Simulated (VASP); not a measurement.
# SiO2 (I4/mmm) in VASP: a series of runs

SiO2 is run at these levels: r2SCAN; tasks: single point.

Everything below comes from runs of VASP 6.6.1. Logs are shortened: lines on timing, memory, paths and dates and some standing lists are left out, and cuts for length are marked.

### Step 1. The cell of the first run

It takes space group I4/mmm (No. 139, tetragonal). The conventional cell has a = 2.378 Å, b = 2.378 Å, c = 9.764 Å, α = 90.00°, β = 90.00°, γ = 90.00°. Si (site symmetry 4/mmm) has 8 O at 1.99 Å and 4 Si at 2.38 Å within 2.6 Å. Within 2.6 Å of O (site symmetry 4mm) lie 4 Si at 1.99 Å and 5 O at 2.14 to 2.38 Å.

### Step 2. Single point, r2SCAN, collinear spin, ferromagnetic start

POSCAR reads:

```
SiO2
1.0
   -1.1892442685      1.1892442685      4.8819992122
    1.1892442685     -1.1892442685      4.8819992122
    1.1892442685      1.1892442685     -4.8819992122
Si O
1 2
Direct
    0.0000000000      0.0000000000      0.0000000000
    0.6097258940      0.6097258940      0.0000000000
    0.3902741060      0.3902741060      0.0000000000
```

INCAR.step1 reads:

```
SYSTEM = SiO2
ALGO = Normal
EDIFF = 1E-4
ENCUT = 520
GGA = PE
ISMEAR = 0
ISPIN = 2
LASPH = .True.
LCHARG = .False.
LREAL = .False.
LWAVE = .True.
MAGMOM = 0 1.09 1.09
NBANDS = 19
NELM = 150
PREC = Accurate
SIGMA = 0.1
```

INCAR.step2 reads:

```
SYSTEM = SiO2
ALGO = Normal
EDIFF = 1E-7
ENCUT = 520
ISIF = 2
ISMEAR = 0
ISPIN = 2
ISTART = 1
LASPH = .True.
LCHARG = .False.
LMIXTAU = .True.
LORBIT = 11
LREAL = .False.
LWAVE = .False.
MAGMOM = 0 1.09 1.09
METAGGA = R2SCAN
NBANDS = 19
NELM = 150
PREC = Accurate
SIGMA = 0.1
```

KPOINTS reads:

```
k-points
0
Gamma
  8 8 8
  0 0 0
```

Potentials or basis: VASP PAW PBE potentials, release 64 (Si, O).

The run is started by

```
$ cat potpaw_PBE.64/Si/POTCAR potpaw_PBE.64/O/POTCAR > POTCAR
$ cp INCAR.step1 INCAR
$ mpirun -np 1 vasp_std > vasp.out
$ cp INCAR.step2 INCAR
$ mpirun -np 1 vasp_std > vasp.out
```

OUTCAR:

```text
SYSTEM = SiO2
   EDIFF = 1E-7
   ENCUT = 520
   ISIF = 2
   ISMEAR = 0
   ISPIN = 2
   ISTART = 1
   LASPH = .True.
   LORBIT = 11
   LREAL = .False.
   METAGGA = R2SCAN
   NELM = 150
   PREC = Accurate

 ion  position               nearest neighbor table
   1  0.000  0.000  0.000-   2 1.99   2 1.99   3 1.99   2 1.99   3 1.99   3 1.99   2 1.99   3 1.99

   2  0.610  0.610  0.000-   1 1.99   1 1.99   1 1.99   1 1.99
   3  0.390  0.390  0.000-   1 1.99   1 1.99   1 1.99   1 1.99

  LATTYP: Found a body centered tetragonal cell.
 ALAT       =     2.3784885370
 C/A-ratio  =     4.1051273834

  Lattice vectors:

 A1 = (  -1.1892442685,   1.1892442685,   4.8819992122)
 A2 = (   1.1892442685,  -1.1892442685,   4.8819992122)
 A3 = (   1.1892442685,   1.1892442685,  -4.8819992122)

Analysis of symmetry for initial positions (statically):
=====================================================================
 Subroutine PRICEL returns:
 Original cell was already a primitive cell.

 Routine SETGRP: Setting up the symmetry group for a
 body centered tetragonal supercell.

 Subroutine GETGRP returns: Found 16 space group operations
 (whereof 16 operations were pure point group operations)
 out of a pool of 16 trial point group operations.

The static configuration has the point symmetry D_4h.

Analysis of symmetry for dynamics (positions and initial velocities):
=====================================================================
 Subroutine PRICEL returns:
 Original cell was already a primitive cell.

 Routine SETGRP: Setting up the symmetry group for a
 body centered tetragonal supercell.

 Subroutine GETGRP returns: Found 16 space group operations
 (whereof 16 operations were pure point group operations)
 out of a pool of 16 trial point group operations.

The dynamic configuration has the point symmetry D_4h.

Analysis of structural, dynamic, and magnetic symmetry:
=====================================================================
 Subroutine PRICEL returns:
 Original cell was already a primitive cell.

 Routine SETGRP: Setting up the symmetry group for a
 body centered tetragonal supercell.

 Subroutine GETGRP returns: Found 16 space group operations
 (whereof 16 operations were pure point group operations)
 out of a pool of 16 trial point group operations.

The overall configuration has the point symmetry D_4h.

 Subroutine INISYM returns: Found 16 space group operations
 (whereof 16 operations are pure point group operations),
 and found     1 'primitive' translations

----------------------------------------------------------------------------------------

                                     Primitive cell

  volume of cell :      27.6185

  direct lattice vectors                    reciprocal lattice vectors
    -1.189244268  1.189244268  4.881999212     0.000000000  0.420435072  0.102417059
     1.189244268 -1.189244268  4.881999212     0.420435072  0.000000000  0.102417059
     1.189244268  1.189244268 -4.881999212     0.420435072  0.420435072  0.000000000

  length of vectors
     5.163576296  5.163576296  5.163576296     0.432729597  0.432729597  0.594584981

  position of ions in fractional coordinates (direct lattice)
     0.000000000  0.000000000  0.000000000
     0.609725894  0.609725894  0.000000000
     0.390274106  0.390274106  0.000000000

  ion indices of the primitive-cell ions
   primitive index   ion index
                 1           1
                 2           2
                 3           3

----------------------------------------------------------------------------------------

 KPOINTS: k-points

Automatic generation of k-mesh.
 Grid dimensions read from file:
 generate k-points for:    8    8    8

 Generating k-lattice:

  Cartesian coordinates                     Fractional coordinates (reciprocal lattice)
     0.000000000  0.052554384  0.012802132     0.125000000  0.000000000  0.000000000
     0.052554384  0.000000000  0.012802132     0.000000000  0.125000000  0.000000000
     0.052554384  0.052554384  0.000000000     0.000000000  0.000000000  0.125000000

  Length of vectors
     0.054091200  0.054091200  0.074323123

  Shift w.r.t. Gamma in fractional coordinates (k-lattice)
     0.000000000  0.000000000  0.000000000

 Subroutine IBZKPT returns following result:
 ===========================================

 Found     59 irreducible k-points:

 Following reciprocal coordinates:
            Coordinates               Weight
  0.000000  0.000000  0.000000      1.000000
  0.125000  0.000000 -0.000000      8.000000
  0.250000  0.000000 -0.000000      8.000000
  0.375000  0.000000 -0.000000      8.000000
  0.500000  0.000000 -0.000000      4.000000
  0.125000  0.125000 -0.000000      8.000000
[... 16 lines left out ...]
  0.250000  0.125000  0.125000     16.000000
  0.375000  0.125000  0.125000      8.000000
 [... further k-points ...]
   k-points           NKPTS =     59   k-points in BZ     NKDIM =     59   number of bands    NBANDS=     19
   number of dos      NEDOS =    301   number of ions     NIONS =      3
   total plane-waves  NPLWV =  64000
   dimension x,y,z NGX =    40 NGY =   40 NGZ =   40
   dimension x,y,z NGXF=    80 NGYF=   80 NGZF=   80
   ions per type =               1   2
   NGX,Y,Z   is equivalent  to a cutoff of  12.88, 12.88, 12.88 a.u.
   NGXF,Y,Z  is equivalent  to a cutoff of  25.76, 25.76, 25.76 a.u.
 SYSTEM =  SiO2
   PREC   = accura    normal or accurate (medium, high low for compatibility)
   ISTART =      1    job   : 0-new  1-cont  2-samecut
   ICHARG =      0    charge: 1-file 2-atom 10-const
   ISPIN  =      2    spin polarized calculation?
   LNONCOLLINEAR =      F non collinear calculations
   LSORBIT =      F    spin-orbit coupling
   LASPH  =      T    aspherical Exc in radial PAW
   ENCUT  =  520.0 eV  38.22 Ry    6.18 a.u.   9.60  9.60  9.60*2*pi/ulx,y,z
   NELM   =    150;   NELMIN=  2; NELMDL=  0     # of ELM steps
   EDIFF  = 0.1E-06   stopping-criterion for ELM
   LREAL  =      F    real-space projection
   EDIFFG = 0.1E-05   stopping-criterion for IOM
   NSW    =      0    number of steps for IOM
   IBRION =     -1    ionic relax: 0-MD 1-quasi-New 2-CG
   NFREE  =      0    steps in history (QN), initial steepest desc. (CG)
   ISIF   =      2    stress and relaxation
   ISYM   =      2    0-nonsym 1-usesym 2-fastsym
   POTIM  = 0.5000    time-step for ionic-motion
   TEBEG  =    0.0;   TEEND  =   0.0 temperature during run
   PSTRESS=    0.0 pullay stress
   NELECT =      16.0000    total number of electrons
   NUPDOWN=      -1.0000    fix difference up-down
   EMIN   =  10.00;   EMAX   =-10.00  energy-range for DOS
   EFERMI =   0.00;   METHOD = LEGACY
   ISMEAR =     0;   SIGMA  =   0.10  broadening in eV -4-tet -1-fermi 0-gaus
   EFERMI_NEDOS =   21; number of points for ismear=-14 and -15
   IALGO  =     38    algorithm
   IMIX   =      4    mixing-type and parameters
     AMIX     =   0.40;   BMIX     =  1.00
     AMIX_MAG =   1.60;   BMIX_MAG =  1.00
  volume/ion in A,a.u.               =       9.21        62.13
  Fermi-wavevector in a.u.,A,eV,Ry     =   1.364735  2.578975 25.340860  1.862501
  Thomas-Fermi vector in A             =   2.491025
   LORBIT       =     11    0 simple, 1 ext, 2 COOP (PROOUT), +10 PAW based schemes
   METAGGA = R2SCAN    functional components
   LHFCALC =     F    Hartree Fock is set to
   AEXX    =    0.0000 exact exchange contribution
   IVDW    =     0    specifies the selected vdW correction
   LEPSILON=     F    determine dielectric tensor
   LRPA    =     F    only Hartree local field effects (RPA)
 spin polarized calculation
 Gauss-broadening in eV      SIGMA  =   0.10
  energy-cutoff  :      520.00
  volume of cell :       27.62
 maximum number of plane-waves:       760
 NGX is ok and might be reduce to    40
   NGX = 19   NGY = 19   NGZ = 19

 number of electron      16.0000004 magnetization      -0.0000001

 number of electron      16.0000004 magnetization       0.0000000

 Free energy of the ion-electron system (eV)
  ---------------------------------------------------
  ext. energy  EPLUGINS =         0.00000000
  ---------------------------------------------------
  free energy    TOTEN  =       -23.10231122 eV

  energy without entropy =      -23.10230661  energy(sigma->0) =      -23.10230892

 E-fermi :   6.1536     XC(G=0): -11.8133

 val. band max:        5.9246872364   @ k =   0.5000   0.5000  -0.0000
 cond. band min:       6.3811598711   @ k =   0.5000   0.5000  -0.0000
 fundamental gap:      0.4564726347
 Fermi energy:         6.1536466457

 spin component 1

 k-point     1 :       0.0000    0.0000    0.0000
  band No.  band energies     occupation
      1     -18.0391      1.00000
      2     -14.4869      1.00000
      3      -2.5073      1.00000
      4       3.2859      1.00000
      5       3.2859      1.00000
      6       4.6949      1.00000
[... 11 lines left out ...]
     18      32.1971      0.00000
     19      32.1971      0.00000
[... 485 lines left out ...]
 k-point    24 :       0.3750    0.1250    0.1250
  band No.  band energies     occupation
      1     -14.6559      1.00000
      2     -12.1293      1.00000
      3      -4.8897      1.00000
      4      -0.8446      1.00000
      5      -0.3761      1.00000
      6       1.5101      1.00000
[... 11 lines left out ...]
     18      28.2920      0.00000
     19      30.8215      0.00000

 [... further k-points ...]

 spin component 2

 k-point     1 :       0.0000    0.0000    0.0000
  band No.  band energies     occupation
      1     -18.0391      1.00000
      2     -14.4869      1.00000
      3      -2.5073      1.00000
      4       3.2859      1.00000
      5       3.2859      1.00000
      6       4.6949      1.00000
[... 11 lines left out ...]
     18      32.1971      0.00000
     19      32.1971      0.00000
[... 485 lines left out ...]
 k-point    24 :       0.3750    0.1250    0.1250
  band No.  band energies     occupation
      1     -14.6559      1.00000
      2     -12.1293      1.00000
      3      -4.8897      1.00000
      4      -0.8446      1.00000
      5      -0.3761      1.00000
      6       1.5101      1.00000
[... 11 lines left out ...]
     18      28.2920      0.00000
     19      30.8215      0.00000

 [... further k-points ...]
[... 5 lines left out ...]
  --------------------------------------------------------------------------------------
  -------------------------------------------------------------------------------------
  Total        0.2120936      0.2120936      0.1106119      0.0000000      0.0000000     -0.0000000
  in kB       12.3037739     12.3037739      6.4167139      0.0000000      0.0000000     -0.0000000
  external PRESSURE =      10.3414205 kB  Pullay stress =       0.0000000 kB

 VOLUME and BASIS-vectors are now :
 -----------------------------------------------------------------------------
  energy-cutoff  :      520.00
  volume of cell :       27.62
      direct lattice vectors                 reciprocal lattice vectors
    -1.189244268  1.189244268  4.881999212     0.000000000  0.420435072  0.102417059
     1.189244268 -1.189244268  4.881999212     0.420435072  0.000000000  0.102417059
     1.189244268  1.189244268 -4.881999212     0.420435072  0.420435072  0.000000000

 POSITION                                       TOTAL-FORCE (eV/Angst)
 -----------------------------------------------------------------------------------
      0.00000      0.00000      0.00000        -0.000000     -0.000000     -0.000000
      0.00000      0.00000      5.95336         0.000000      0.000000      0.070352
      0.00000      0.00000      3.81064        -0.000000     -0.000000     -0.070352
 -----------------------------------------------------------------------------------
    total drift:                                0.000000     -0.000000      0.000000

  FREE ENERGIE OF THE ION-ELECTRON SYSTEM (eV)
  ---------------------------------------------------
  free  energy   TOTEN  =       -23.1023112227 eV

  energy  without entropy=      -23.1023066077  energy(sigma->0) =      -23.10230892

 total charge

# of ion       s       p       d       tot
------------------------------------------
    1        0.558   0.742   0.000   1.300
    2        1.603   3.475   0.000   5.078
    3        1.603   3.475   0.000   5.078
--------------------------------------------------
tot          3.763   7.692   0.000  11.455

 magnetization (x)

# of ion       s       p       d       tot
------------------------------------------
    1       -0.000  -0.000   0.000  -0.000
    2        0.000  -0.000   0.000  -0.000
    3        0.000  -0.000   0.000  -0.000
--------------------------------------------------
tot         -0.000  -0.000   0.000  -0.000
```

It took 13 min on 1 thread of Intel Xeon Platinum 8259CL at 2.50GHz (Skylake/Cascade Lake), shared host; peak memory 0.32 GiB.

Results:

```
Free energy                                           : -23.1023 eV
Pressure                                              : 1.0 GPa
Largest force                                         : 0.070 eV/Å
Band gap on the k mesh                                : 0.46 eV
Net moment                                            : 0.00 μB per cell
Valence electrons inside the program's atomic spheres : Si 1.30; O 5.08
```

Forces in eV/Å, atoms in the order of the input:
```
Si   0.000  0.000  0.000
O    0.000  0.000  0.070
O    0.000  0.000 -0.070
```

Caveat: semilocal functionals underestimate gaps, and a narrow one can read as zero; the PAW data sets were made with another functional, which shifts forces and pressure a little.

### Step 3. Single point, r2SCAN

This run uses another cell than the first one, of 9.25 Å³/atom.

POSCAR reads:

```
SiO2
1.0
   -1.1892970560      1.1892970560      4.9046762311
    1.1892970560     -1.1892970560      4.9046762311
    1.1892970560      1.1892970560     -4.9046762311
Si O
1 2
Direct
    0.0000000000      0.0000000000      0.0000000000
    0.6092612562      0.6092612562      0.0000000000
    0.3907387438      0.3907387438      0.0000000000
```

INCAR.step1 reads:

```
SYSTEM = SiO2
PREC     = Accurate       ! precision mode
ENCUT    = 520            ! plane-wave cutoff, eV
ISMEAR   = 0              ! smearing method
SIGMA    = 0.02           ! smearing width, eV
LREAL    = .FALSE.        ! projectors in reciprocal space
LASPH    = .TRUE.         ! aspherical terms in the spheres
NELM     = 100            ! most SCF steps
NBANDS   = 15             ! bands
GGA      = PE             ! functional
ALGO     = Normal         ! electronic algorithm
EDIFF    = 1E-4           ! SCF threshold, eV
LWAVE    = .TRUE.         ! write WAVECAR
LCHARG   = .FALSE.        ! write CHGCAR
```

INCAR.step2 reads:

```
SYSTEM = SiO2
PREC     = Accurate       ! precision mode
ENCUT    = 520            ! plane-wave cutoff, eV
EDIFF    = 1E-6           ! SCF threshold, eV
ISMEAR   = 0              ! smearing method
SIGMA    = 0.02           ! smearing width, eV
LREAL    = .FALSE.        ! projectors in reciprocal space
LASPH    = .TRUE.         ! aspherical terms in the spheres
NELM     = 100            ! most SCF steps
ALGO     = Normal         ! electronic algorithm
ISIF     = 2              ! what is computed and relaxed
LWAVE    = .FALSE.        ! write WAVECAR
LCHARG   = .TRUE.         ! write CHGCAR
METAGGA  = R2SCAN         ! meta-GGA
LMIXTAU  = .TRUE.       
LELF     = .TRUE.         ! ELF
LVHAR    = .TRUE.       
NBANDS   = 15             ! bands
ISTART   = 1
```

KPOINTS reads:

```
regular mesh
0
G
  20 20 20
  0 0 0
```

Potentials or basis: VASP PAW PBE potentials, release 64 (Si, O).

The run is started by

```
$ cat potpaw_PBE.64/Si/POTCAR potpaw_PBE.64/O/POTCAR > POTCAR
$ cp INCAR.step1 INCAR
$ mpirun -np 1 vasp_std > vasp.out
$ cp INCAR.step2 INCAR
$ mpirun -np 1 vasp_std > vasp.out
```

OUTCAR:

```text
SYSTEM = SiO2
   PREC = Accurate
   ENCUT = 520
   EDIFF = 1E-6
   ISMEAR = 0
   LREAL = .FALSE.
   LASPH = .TRUE.
   NELM = 100
   ISIF = 2
   METAGGA = R2SCAN
   ISTART = 1

 ion  position               nearest neighbor table
   1  0.000  0.000  0.000-   2 1.99   2 1.99   2 1.99   3 1.99   2 1.99   3 1.99   3 1.99   3 1.99

   2  0.609  0.609  0.000-   1 1.99   1 1.99   1 1.99   1 1.99
   3  0.391  0.391  0.000-   1 1.99   1 1.99   1 1.99   1 1.99

  LATTYP: Found a body centered tetragonal cell.
 ALAT       =     2.3785941120
 C/A-ratio  =     4.1240127572

  Lattice vectors:

 A1 = (  -1.1892970560,   1.1892970560,   4.9046762311)
 A2 = (   1.1892970560,  -1.1892970560,   4.9046762311)
 A3 = (   1.1892970560,   1.1892970560,  -4.9046762311)

Analysis of symmetry for initial positions (statically):
=====================================================================
 Subroutine PRICEL returns:
 Original cell was already a primitive cell.

 Routine SETGRP: Setting up the symmetry group for a
 body centered tetragonal supercell.

 Subroutine GETGRP returns: Found 16 space group operations
 (whereof 16 operations were pure point group operations)
[... 174 lines left out ...]
  band No.  band energies     occupation
      1     -18.0985      2.00000
      2     -14.5564      2.00000
      3      -2.5599      2.00000
      4       3.2215      2.00000
      5       3.2215      2.00000
      6       4.6209      2.00000
      7       4.6314      2.00000
      8       4.6314      2.00000
      9       8.0683      0.00000
     10      13.3462      0.00000
     11      13.3751      0.00000
     12      18.5593      0.00000
     13      20.1161      0.00000
     14      21.4882      0.00000
[... 401 lines left out ...]
      2     -13.2646      2.00000
      3      -4.5650      2.00000
      4      -0.6902      2.00000
      5      -0.4237      2.00000
      6       3.7347      2.00000
      7       4.9558      2.00000
      8       5.1969      2.00000
      9      11.1400      0.00000
     10      12.3110      0.00000
     11      17.3875      0.00000
     12      18.5383      0.00000
     13      20.0594      0.00000
     14      21.9229      0.00000
     15      23.8396      0.00000

 [... further k-points ...]
[... 5 lines left out ...]
  --------------------------------------------------------------------------------------
  -------------------------------------------------------------------------------------
  Total        0.1989418      0.1989418      0.0687766      0.0000000      0.0000000      0.0000000
  in kB       11.4864421     11.4864421      3.9710050      0.0000000      0.0000000      0.0000000
  external PRESSURE =       8.9812964 kB  Pullay stress =       0.0000000 kB

 VOLUME and BASIS-vectors are now :
 -----------------------------------------------------------------------------
  energy-cutoff  :      520.00
  volume of cell :       27.75
      direct lattice vectors                 reciprocal lattice vectors
    -1.189297056  1.189297056  4.904676231     0.000000000  0.420416411  0.101943528
     1.189297056 -1.189297056  4.904676231     0.420416411  0.000000000  0.101943528
     1.189297056  1.189297056 -4.904676231     0.420416411  0.420416411  0.000000000

 POSITION                                       TOTAL-FORCE (eV/Angst)
 -----------------------------------------------------------------------------------
      0.00000      0.00000      0.00000         0.000000      0.000000     -0.000000
      0.00000      0.00000      5.97646        -0.000000     -0.000000      0.059476
      0.00000      0.00000      3.83289         0.000000      0.000000     -0.059476
 -----------------------------------------------------------------------------------
    total drift:                               -0.000000      0.000000     -0.000000

  FREE ENERGIE OF THE ION-ELECTRON SYSTEM (eV)
  ---------------------------------------------------
  free  energy   TOTEN  =       -23.1041648403 eV

  energy  without entropy=      -23.1041648403  energy(sigma->0) =      -23.10416484
```

Run time: 54 min. Hardware: 1 thread of Intel Xeon Platinum 8259CL at 2.50GHz (Skylake/Cascade Lake), shared host; peak memory 0.42 GiB.

Results:

```
Free energy            : -23.1042 eV
Pressure               : 0.9 GPa
Largest force          : 0.059 eV/Å
Band gap on the k mesh : 0.46 eV
```

Forces on the atoms (eV/Å):
```
Si   0.000  0.000  0.000
O    0.000  0.000  0.059
O    0.000  0.000 -0.059
```

Caveat: semilocal functionals underestimate gaps, and a narrow one can read as zero; the PAW data sets were made with another functional, which shifts forces and pressure a little. A k mesh can miss the band edges.
